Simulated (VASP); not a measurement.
# AcSe (P6_3/mmc) in VASP: a series of runs

The runs below take AcSe through single point, relaxation of shape and atoms at fixed volume, with LDA.

Program: VASP 6.6.1. These are calculated values, not measurements. Logs are shortened: lines on timing, memory, paths and dates and some standing lists are left out, and cuts for length are marked.

**1. The cell of the first run**

Symmetry: P6_3/mmc, No. 194, hexagonal system. Conventional cell: a = 4.991 Å, b = 4.991 Å, c = 6.957 Å, α = 90.00°, β = 90.00°, γ = 120.00°. Within 4.6 Å of Ac (site symmetry -6m2) lie 6 Se at 3.37 Å and 6 Ac at 4.52 Å. Within 4.4 Å of Se (site symmetry -3m) lie 6 Ac at 3.37 Å and 2 Se at 3.48 Å.

**2. Single point, LDA**

File INCAR:

```
PREC = Accurate
ENCUT = 520
EDIFF = 1E-7
ISMEAR = 0
SIGMA = 0.05
LREAL = F
LASPH = T
NELM = 100
ALGO = Normal
ISIF = 2
LWAVE = F
LCHARG = F
NBANDS = 25
```

File KPOINTS:

```
Automatic mesh
0
Gamma
  4 4 4
```

File POSCAR:

```
AcSe
1.0
    4.9913193276      0.0000000000      0.0000000000
   -2.4956596639      4.3226093361      0.0000000000
    0.0000000000      0.0000000000      6.9566771729
Ac Se
2 2
Direct
    0.3333333333      0.6666666667      0.2500000000
    0.6666666667      0.3333333333      0.7500000000
    0.0000000000      0.0000000000      0.0000000000
    0.0000000000      0.0000000000      0.5000000000
```

Potentials or basis: VASP PAW LDA potentials, release 64 (Ac, Se).

Started as:

```sh
> cat potpaw_LDA.64/Ac/POTCAR potpaw_LDA.64/Se/POTCAR > POTCAR
> mpirun -np 1 vasp_std > vasp.out
```

OUTCAR:

```text
PREC = Accurate
   ENCUT = 520
   EDIFF = 1E-7
   ISMEAR = 0
   LREAL = F
   LASPH = T
   NELM = 100
   ISIF = 2

 ion  position               nearest neighbor table
   1  0.333  0.667  0.250-
   2  0.667  0.333  0.750-
   3  0.000  0.000  0.000-
   4  0.000  0.000  0.500-

  LATTYP: Found a hexagonal cell.
 ALAT       =     4.9913193276
 C/A-ratio  =     1.3937551810

  Lattice vectors:

 A1 = (   4.9913193276,   0.0000000000,   0.0000000000)
 A2 = (  -2.4956596639,   4.3226093361,   0.0000000000)
 A3 = (   0.0000000000,   0.0000000000,   6.9566771729)

Analysis of symmetry for initial positions (statically):
=====================================================================
 Subroutine PRICEL returns:
 Original cell was already a primitive cell.

 Routine SETGRP: Setting up the symmetry group for a
 hexagonal supercell.

 Subroutine GETGRP returns: Found 24 space group operations
 (whereof 12 operations were pure point group operations)
 out of a pool of 24 trial point group operations.

The static configuration has the point symmetry D_3d.
 The point group associated with its full space group is D_6h.

Analysis of symmetry for dynamics (positions and initial velocities):
=====================================================================
 Subroutine PRICEL returns:
 Original cell was already a primitive cell.

 Routine SETGRP: Setting up the symmetry group for a
 hexagonal supercell.

 Subroutine GETGRP returns: Found 24 space group operations
 (whereof 12 operations were pure point group operations)
 out of a pool of 24 trial point group operations.

The dynamic configuration has the point symmetry D_3d.
 The point group associated with its full space group is D_6h.

 Subroutine INISYM returns: Found 24 space group operations
 (whereof 12 operations are pure point group operations),
 and found     1 'primitive' translations

----------------------------------------------------------------------------------------

                                     Primitive cell

  volume of cell :     150.0940

  direct lattice vectors                    reciprocal lattice vectors
     4.991319328  0.000000000  0.000000000     0.200347831  0.115670874  0.000000000
    -2.495659664  4.322609336  0.000000000     0.000000000  0.231341748  0.000000000
     0.000000000  0.000000000  6.956677173     0.000000000  0.000000000  0.143746788

  length of vectors
     4.991319328  4.991319328  6.956677173     0.231341748  0.231341748  0.143746788

  position of ions in fractional coordinates (direct lattice)
     0.333333333  0.666666667  0.250000000
     0.666666667  0.333333333  0.750000000
     0.000000000  0.000000000  0.000000000
     0.000000000  0.000000000  0.500000000

  ion indices of the primitive-cell ions
   primitive index   ion index
                 1           1
                 2           2
                 3           3
                 4           4

----------------------------------------------------------------------------------------

 KPOINTS: Automatic mesh

Automatic generation of k-mesh.
 Grid dimensions read from file:
 generate k-points for:    4    4    4

 Generating k-lattice:

  Cartesian coordinates                     Fractional coordinates (reciprocal lattice)
     0.050086958  0.028917719  0.000000000     0.250000000  0.000000000  0.000000000
     0.000000000  0.057835437  0.000000000     0.000000000  0.250000000  0.000000000
     0.000000000  0.000000000  0.035936697     0.000000000  0.000000000  0.250000000

  Length of vectors
     0.057835437  0.057835437  0.035936697

  Shift w.r.t. Gamma in fractional coordinates (k-lattice)
     0.000000000  0.000000000  0.000000000

 Subroutine IBZKPT returns following result:
 ===========================================

 Found     12 irreducible k-points:

 Following reciprocal coordinates:
            Coordinates               Weight
  0.000000  0.000000  0.000000      1.000000
  0.250000  0.000000  0.000000      6.000000
  0.500000  0.000000  0.000000      3.000000
  0.250000  0.250000  0.000000      6.000000
  0.000000  0.000000  0.250000      2.000000
  0.250000  0.000000  0.250000     12.000000
  0.500000  0.000000  0.250000      6.000000
  0.250000  0.250000  0.250000     12.000000
  0.000000  0.000000  0.500000      1.000000
  0.250000  0.000000  0.500000      6.000000
  0.500000  0.000000  0.500000      3.000000
  0.250000  0.250000  0.500000      6.000000
   k-points           NKPTS =     12   k-points in BZ     NKDIM =     12   number of bands    NBANDS=     25
   number of dos      NEDOS =    301   number of ions     NIONS =      4
   total plane-waves  NPLWV =  86400
   dimension x,y,z NGX =    40 NGY =   40 NGZ =   54
   dimension x,y,z NGXF=    80 NGYF=   80 NGZF=  108
   ions per type =               2   2
   NGX,Y,Z   is equivalent  to a cutoff of  13.32, 13.32, 12.90 a.u.
   NGXF,Y,Z  is equivalent  to a cutoff of  26.65, 26.65, 25.81 a.u.
 SYSTEM =  unknown system
[... 35 lines left out ...]
   LHFCALC =     F    Hartree Fock is set to
   AEXX    =    0.0000 exact exchange contribution
   IVDW    =     0    specifies the selected vdW correction
   LEPSILON=     F    determine dielectric tensor
   LRPA    =     F    only Hartree local field effects (RPA)
 non-spin polarized calculation
 Gauss-broadening in eV      SIGMA  =   0.05
  energy-cutoff  :      520.00
  volume of cell :      150.09
 maximum number of plane-waves:      4069
 NGX is ok and might be reduce to    40
   NGX = 19   NGY = 19   NGZ = 25

 number of electron      34.0000003 magnetization

 Free energy of the ion-electron system (eV)
  ---------------------------------------------------
  ext. energy  EPLUGINS =         0.00000000
  ---------------------------------------------------
  free energy    TOTEN  =       -23.45599342 eV

  energy without entropy =      -23.44990989  energy(sigma->0) =      -23.45295166

 E-fermi :   5.2332     XC(G=0):  -9.2307

 val. band max:        5.1981791271   @ k =   0.2500   0.0000   0.5000
 cond. band min:       5.2606954125   @ k =   0.0000   0.0000   0.5000
 fundamental gap:      0.0625162854
 Fermi energy:         5.2331889287

 k-point     1 :       0.0000    0.0000    0.0000
  band No.  band energies     occupation
      1     -31.1806      2.00000
      2     -31.1627      2.00000
      3     -11.2900      2.00000
      4     -10.8618      2.00000
      5     -10.8618      2.00000
      6     -10.7958      2.00000
[... 17 lines left out ...]
     24       8.4125      0.00000
     25       8.8999      0.00000

 k-point     2 :       0.2500    0.0000    0.0000
  band No.  band energies     occupation
      1     -31.1768      2.00000
      2     -31.1635      2.00000
      3     -11.1684      2.00000
      4     -11.0584      2.00000
      5     -10.9075      2.00000
      6     -10.8885      2.00000
[... 17 lines left out ...]
     24       7.5484      0.00000
     25       7.9078      0.00000

 k-point     3 :       0.5000    0.0000    0.0000
  band No.  band energies     occupation
      1     -31.1716      2.00000
      2     -31.1658      2.00000
      3     -11.2553      2.00000
      4     -10.9846      2.00000
      5     -10.9439      2.00000
      6     -10.9356      2.00000
[... 17 lines left out ...]
     24       8.1028      0.00000
     25       8.1297      0.00000

 k-point     4 :       0.2500    0.2500    0.0000
  band No.  band energies     occupation
      1     -31.1716      2.00000
      2     -31.1657      2.00000
      3     -11.2451      2.00000
      4     -11.0039      2.00000
      5     -10.9562      2.00000
      6     -10.8909      2.00000
[... 17 lines left out ...]
     24       8.0251      0.00000
     25       8.1332      0.00000
[... 141 lines left out ...]
 k-point    10 :       0.2500    0.0000    0.5000
  band No.  band energies     occupation
      1     -31.1702      2.00000
      2     -31.1702      2.00000
      3     -11.1173      2.00000
      4     -11.1173      2.00000
      5     -10.8477      2.00000
      6     -10.8477      2.00000
[... 17 lines left out ...]
     24       7.8126      0.00000
     25       8.2971      0.00000

 k-point    11 :       0.5000    0.0000    0.5000
  band No.  band energies     occupation
      1     -31.1687      2.00000
      2     -31.1687      2.00000
      3     -11.1909      2.00000
      4     -11.1909      2.00000
      5     -10.8665      2.00000
      6     -10.8665      2.00000
[... 17 lines left out ...]
     24       7.8691      0.00000
     25       8.4131      0.00000

 k-point    12 :       0.2500    0.2500    0.5000
  band No.  band energies     occupation
      1     -31.1687      2.00000
      2     -31.1687      2.00000
      3     -11.1385      2.00000
      4     -11.1385      2.00000
      5     -10.9667      2.00000
      6     -10.9667      2.00000
[... 17 lines left out ...]
     24       8.1613      0.00000
     25       8.3770      0.00000

------------------------ aborting loop because EDIFF is reached ----------------------------------------

  FORCE on cell =-STRESS in cart. coord.  units (eV):
  Direction    XX          YY          ZZ          XY          YZ          ZX
  --------------------------------------------------------------------------------------
  -------------------------------------------------------------------------------------
  Total      -12.1393781    -12.1393781     -1.4178785      0.0000000      0.0000000      0.0000000
  in kB     -129.5817459   -129.5817459    -15.1351391      0.0000000      0.0000000      0.0000000
  external PRESSURE =     -91.4328769 kB  Pullay stress =       0.0000000 kB

 VOLUME and BASIS-vectors are now :
 -----------------------------------------------------------------------------
  energy-cutoff  :      520.00
  volume of cell :      150.09
      direct lattice vectors                 reciprocal lattice vectors
     4.991319328  0.000000000  0.000000000     0.200347831  0.115670874  0.000000000
    -2.495659664  4.322609336  0.000000000     0.000000000  0.231341748  0.000000000
     0.000000000  0.000000000  6.956677173     0.000000000  0.000000000  0.143746788

 POSITION                                       TOTAL-FORCE (eV/Angst)
 -----------------------------------------------------------------------------------
     -0.00000      2.88174      1.73917         0.000000     -0.000000      0.000000
      2.49566      1.44087      5.21751         0.000000      0.000000      0.000000
      0.00000      0.00000      0.00000        -0.000000      0.000000      0.000000
      0.00000      0.00000      3.47834        -0.000000      0.000000      0.000000
 -----------------------------------------------------------------------------------
    total drift:                                0.000000     -0.000000      0.000000

  FREE ENERGIE OF THE ION-ELECTRON SYSTEM (eV)
  ---------------------------------------------------
  free  energy   TOTEN  =       -23.4559934246 eV

  energy  without entropy=      -23.4499098907  energy(sigma->0) =      -23.45295166
```

It took 72 s on 1 thread of Intel Xeon Platinum 8259CL at 2.50GHz (Skylake/Cascade Lake), shared host; peak memory 0.24 GiB.

What came out:

- Free energy: -23.4560 eV
- Pressure: -9.1 GPa
- Band gap on the k mesh: zero (bands 17 and 18 overlap by 0.13 eV)

Levels at points of the mesh, in eV from the Fermi level:
```
           k point  band 14  band 15  band 16  band 17  band 18  band 19  band 20  band 21
(0.00, 0.00, 0.00)    -3.28    -3.28    -1.53    -0.98     0.40     0.40     0.50     0.50
(0.50, 0.00, 0.00)    -3.31    -3.30    -1.17    -1.04     0.89     1.06     1.52     2.46
(0.00, 0.00, 0.50)    -3.66    -3.66    -3.66     0.03     0.03     1.45     1.45     1.45
(0.50, 0.00, 0.50)    -3.52    -3.25    -3.25    -0.04    -0.04     1.66     1.66     1.83
```

Caveat: the k points lie up to 0.36 Å⁻¹ apart; spin-orbit coupling is left out, which moves the levels of the heavy elements.

**3. Single point, LDA**

This run uses another cell than the first one, of 30.02 Å³/atom.

File INCAR:

```
SYSTEM = AcSe
PREC = Accurate ; ENCUT = 520
EDIFF = 1E-6 ; ISMEAR = 0
SIGMA = 0.05 ; LREAL = .False.
LASPH = .True. ; NELM = 100
ALGO = Normal ; ISIF = 2
LWAVE = .False. ; LCHARG = .False.
NBANDS = 25
```

File KPOINTS:

```
Automatic mesh
0
Gamma
  8 8 4
  0 0 0
```

File POSCAR:

```
AcSe
1.0
    4.3018559682      0.0000000000      0.0000000000
   -2.1509279841      3.7255165519      0.0000000000
    0.0000000000      0.0000000000      7.4933283444
Ac Se
2 2
Direct
    0.3333333333      0.6666666667      0.2500000000
    0.6666666667      0.3333333333      0.7500000000
    0.0000000000      0.0000000000      0.0000000000
    0.0000000000      0.0000000000      0.5000000000
```

Potentials or basis: VASP PAW LDA potentials, release 64 (Ac, Se).

Started as:

```sh
> cat potpaw_LDA.64/Ac/POTCAR potpaw_LDA.64/Se/POTCAR > POTCAR
> mpirun -np 1 vasp_std > vasp.out
```

It took 73 s on 1 thread of Intel Xeon Platinum 8259CL at 2.50GHz (Skylake/Cascade Lake), shared host; peak memory 0.25 GiB.

It converged, with:

- Free energy: -25.2203 eV
- Pressure: -0.3 GPa
- Band gap on the k mesh: zero (bands 17 and 18 overlap by 1.04 eV)

Levels at points of the mesh, in eV from the Fermi level:
```
           k point  band 14  band 15  band 16  band 17  band 18  band 19  band 20  band 21
(0.00, 0.00, 0.00)    -3.60    -3.60    -2.38    -0.50    -0.29     0.63     0.63     0.98
(0.50, 0.00, 0.00)    -4.11    -3.07    -2.70    -1.27     0.91     1.85     2.50     3.01
(0.00, 0.00, 0.50)    -3.73    -3.73    -3.73     0.75     0.75     1.27     1.27     1.79
(0.50, 0.00, 0.50)    -4.15    -3.75    -3.75    -0.05    -0.05     2.88     2.88     3.28
```

Caveat: spin-orbit coupling is left out, which moves the levels of the heavy elements.

**4. Relaxation of shape and atoms at fixed volume, LDA**

This run uses another cell than the first one, of 30.02 Å³/atom.

File INCAR:

```
  PREC = Accurate
  ENCUT = 600
  EDIFF = 1E-6
  ISMEAR = 0
  SIGMA = 0.05
  LREAL = F
  LASPH = T
  NELM = 100
  ALGO = Normal
  ISIF = 4
  LWAVE = F
  LCHARG = F
  IBRION = 2
  NSW = 60
  EDIFFG = -0.01
```

File KPOINTS:

```
regular mesh
0
Gamma
  8 8 4
```

File POSCAR:

```
AcSe
1.0
    4.3090224718      0.0000000000      0.0000000000
   -2.1545112359      3.7317229261      0.0000000000
    0.0000000000      0.0000000000      7.4684241770
Ac Se
2 2
Direct
    0.3333333333      0.6666666667      0.2500000000
    0.6666666667      0.3333333333      0.7500000000
    0.0000000000      0.0000000000      0.0000000000
    0.0000000000      0.0000000000      0.5000000000
```

Started as:

```sh
> cat potpaw_LDA.64/Ac/POTCAR potpaw_LDA.64/Se/POTCAR > POTCAR
> mpirun -np 1 vasp_std > vasp.out
```

It took 3.4 min on 1 thread of Intel Xeon Platinum 8259CL at 2.50GHz (Skylake/Cascade Lake), shared host; peak memory 0.29 GiB.

Results (log left out):

- Free energy: -25.2203 eV
- Energy gained by relaxing: 0.1 meV/atom
- Ionic steps: 4
- Pressure after relaxing: -0.3 GPa
- Band gap on the k mesh: zero (bands 17 and 18 overlap by 1.08 eV)

Stress tensor (GPa, compression positive):
```
-0.26  0.00  0.00
 0.00 -0.26  0.00
 0.00  0.00 -0.34
```

Step by step:
| step | energy change (eV) | largest force (eV/Å) | pressure (GPa) | volume (Å³) |
| --- | --- | --- | --- | --- |
| 1 | 0.0000 | 0.0000 | -0.24 | 120.09 |
| 2 | -0.0002 | 0.0000 | -0.26 | 120.09 |
| 3 | -0.0004 | 0.0000 | -0.27 | 120.09 |
| 4 | -0.0004 | 0.0000 | -0.29 | 120.09 |

Final structure:
```yaml
crystal:
  lattice:
    - [4.29601, 0.00000, 0.00000]
    - [-2.14800, 3.72045, 0.00000]
    - [0.00000, 0.00000, 7.51375]
  atoms:
    - { symbol: Ac, position: [0.33333, 0.66667, 0.25000] }
    - { symbol: Ac, position: [0.66667, 0.33333, 0.75000] }
    - { symbol: Se, position: [0.00000, 0.00000, 0.00000] }
    - { symbol: Se, position: [0.00000, 0.00000, 0.50000] }
```

Levels at points of the mesh, in eV from the Fermi level:
```
           k point  band 13  band 14  band 15  band 16  band 17  band 18  band 19  band 20  band 21
(0.00, 0.00, 0.00)    -3.76    -3.59    -3.59    -2.40    -0.49    -0.32     0.63     0.63     0.98
(0.50, 0.00, 0.00)    -4.25    -4.10    -3.06    -2.72    -1.27     0.90     1.84     2.50     3.00
(0.00, 0.00, 0.50)    -3.71    -3.71    -3.71    -3.71     0.76     0.76     1.25     1.25     1.78
(0.50, 0.00, 0.50)    -4.16    -4.16    -3.74    -3.74    -0.05    -0.05     2.88     2.88     3.29
```

Caveat: spin-orbit coupling is left out, which moves the levels of the heavy elements.

**5. Single point, LDA**

This run uses another cell than the first one, of 29.90 Å³/atom.

File INCAR:

```
SYSTEM = AcSe
  PREC = Accurate
  ENCUT = 520
  EDIFF = 1E-7
  ISMEAR = 0
  SIGMA = 0.05
  LREAL = .False.
  LASPH = .True.
  NELM = 100
  ALGO = Normal
  ISIF = 2
  LWAVE = .False.
  LCHARG = .True.
  LELF = .True.
  LVHAR = .True.
  NBANDS = 25
```

File KPOINTS:

```
Automatic mesh
0
Gamma
  8 8 4
  0 0 0
```

File POSCAR:

```
AcSe
1.0
    4.2961124955      0.0000000000      0.0000000000
   -2.1480562477      3.7205425586      0.0000000000
    0.0000000000      0.0000000000      7.4833238888
Ac Se
2 2
Direct
    0.3333333333      0.6666666667      0.2500000000
    0.6666666667      0.3333333333      0.7500000000
    0.0000000000      0.0000000000      0.0000000000
    0.0000000000      0.0000000000      0.5000000000
```

Started as:

```sh
> cat potpaw_LDA.64/Ac/POTCAR potpaw_LDA.64/Se/POTCAR > POTCAR
> mpirun -np 1 vasp_std > vasp.out
```

Wall time 85 s (1 thread of Intel Xeon Platinum 8259CL at 2.50GHz (Skylake/Cascade Lake), shared host); peak memory 0.25 GiB.

Results (log left out):

```yaml
Free_energy: -25.2206 eV
Pressure: 0.0 GPa
Band_gap_on_the_k_mesh: zero (bands 17 and 18 overlap by 1.05 eV)
```

Stress tensor (GPa, compression positive):
```
-0.02  0.00  0.00
 0.00 -0.02  0.00
 0.00  0.00  0.08
```

Levels at points of the mesh, in eV from the Fermi level:
```
           k point  band 13  band 14  band 15  band 16  band 17  band 18  band 19  band 20  band 21  band 22
(0.00, 0.00, 0.00)    -3.78    -3.60    -3.60    -2.38    -0.49    -0.28     0.63     0.63     0.98     1.19
(0.50, 0.00, 0.00)    -4.23    -4.10    -3.06    -2.70    -1.28     0.91     1.86     2.51     3.02     3.09
(0.00, 0.00, 0.50)    -3.73    -3.73    -3.73    -3.73     0.76     0.76     1.27     1.27     1.79     1.79
(0.50, 0.00, 0.50)    -4.16    -4.16    -3.75    -3.75    -0.05    -0.05     2.89     2.89     3.29     3.29
```

Caveat: spin-orbit coupling is left out, which moves the levels of the heavy elements.

**6. Overview**

```tsv
task	cell	k mesh	cutoff (eV)	gap on the mesh (eV)	pressure (GPa)
single point	a = 4.991, b = 4.991, c = 6.957 Å, angles 90.0, 90.0, 120.0°, 4 atoms	4 × 4 × 4	520	none	-9.1
single point	a = 4.302, b = 4.302, c = 7.493 Å, angles 90.0, 90.0, 120.0°, 4 atoms	8 × 8 × 4	520	none	-0.3
relaxation of shape and atoms at fixed volume	relaxed from a = 4.309, b = 4.309, c = 7.468 Å, angles 90.0, 90.0, 120.0°, 4 atoms	8 × 8 × 4	600	none	-0.3
single point	a = 4.296, b = 4.296, c = 7.483 Å, angles 90.0, 90.0, 120.0°, 4 atoms	8 × 8 × 4	520	none	0.0
```

Alike in all rows: level LDA; potentials or basis VASP PAW LDA potentials, release 64 (Ac, Se); no spin polarisation; smearing gaussian 0.05 eV.

Caveats: some runs use coarse meshes; spin-orbit coupling is left out, which moves the levels of the heavy elements.

Total energies depend on the potentials used, so only differences within one code and one set of settings carry meaning.

The gap in the log of VASP goes by the Fermi energy; the results here count the filled bands.